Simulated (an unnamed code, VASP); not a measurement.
One calculation of WSe2, two programs

The input INCAR:

```
PREC     = Accurate       # precision mode
ENCUT    = 400            # plane-wave cutoff, eV
EDIFF    = 1E-6           # SCF threshold, eV
ISMEAR   = 0              # smearing method
SIGMA    = 0.04           # smearing width, eV
LREAL    = False          # projectors in reciprocal space
LASPH    = True           # aspherical terms in the spheres
NELM     = 120            # most SCF steps
ALGO     = Normal         # electronic algorithm
ISIF     = 2              # what is computed and relaxed
LWAVE    = False          # write WAVECAR
LCHARG   = False          # write CHGCAR
LDIPOL   = True         
IDIPOL   = 3            
DIPOL    = 0.5 0.5 0.385
GGA      = PS             # functional
IVDW     = 13             # dispersion correction
NBANDS   = 20             # bands
GGA_COMPAT= False        
NELMDL   = -8
```

Contents of KPOINTS:

```
Automatic mesh
0
Gamma
  12 12 1
```

Contents of POSCAR:

```
WSe2
1.0
    3.2937308769      0.0000000000      0.0000000000
   -1.6468654384      2.8524546126      0.0000000000
    0.0000000000      0.0000000000     24.4200000000
Se W
2 1
Direct
    0.6666666667      0.3333333333      0.3170619178
    0.6666666667      0.3333333333      0.4530526768
    0.3333333333      0.6666666667      0.3851656202
```

Input for the unnamed code:

```yaml
crystal:
  lattice:
    - [3.2937308769, 0.0, 0.0]
    - [-1.6468654384, 2.8524546126, 0.0]
    - [0.0, 0.0, 24.42]
  atoms:
    - { symbol: Se, position: [0.6666666667, 0.3333333333, 0.3170619178] }
    - { symbol: W, position: [0.3333333333, 0.6666666667, 0.3851656202] }
    - { symbol: Se, position: [0.6666666667, 0.3333333333, 0.4530526768] }
basis:
  ecutwfc: 420
kpoints:
  mp_grid: { grid: [12, 12, 1] }
hamiltonian:
  xc: pbesol
  dispersion: d4
scf:
  occupations: { method: gaussian, width: 0.04 }
  n_extra_bands: 7
  max_iter: 160
output:
  forces: true
  eigenvalues: true
  write_density: true
  write_potential: true
  elf: true
  volumetric_format: npy
efield:
  axis: 3
  dipole_correction: true
```

Alike in both runs: task single point; functional PBEsol; dispersion D4; k mesh 12 × 12 × 1; occupations gaussian, width 0.04 eV; no spin polarisation.

|  | VASP | unnamed code |
| --- | --- | --- |
| version | VASP 6.6.1 | unnamed code |
| potentials or method | VASP PAW PBE potentials, release 64 (Se, W_sv), cutoff 400 eV | scalar-relativistic, plane waves, PAW |
| valence electrons in the cell | 26 | 46 |

```tsv
	VASP	unnamed code	unnamed code less VASP
gap on the k mesh at the Fermi level (eV)	1.59	1.59	+0.003
least direct gap on the mesh (eV)	1.59	1.59	+0.003
rms of the force components (eV/Å)	0.048	0.033	-0.0149
```

VASP's potentials were made for PBE, not for PBEsol. VASP's potentials hold 26 valence electrons a cell and the unnamed code's 46, so a difference there can come from the potentials and not from the codes. The unnamed code's warnings: xc potential rough in thin density.

Neither program's run includes spin-orbit coupling.

Cost of the runs:

|  | unnamed code | VASP |
| --- | --- | --- |
| wall time | 14 s | not given |
| run on | 2 threads | 1 core |
| processor | Arm Neoverse N1 | Intel Xeon Platinum 8488C (Sapphire Rapids) |
| launch command | `dft run input.yaml --threads 2 --pin off --max-ram 5120MiB --backend cpu --events-out ev --progress --plain --runs-dir out` | `mpirun -np 1 vasp_std > vasp.out` |

Each time is that of a single run on a host shared with other jobs, which can slow it. A run may also have computed things that aren't shown. The unnamed code was a development build.
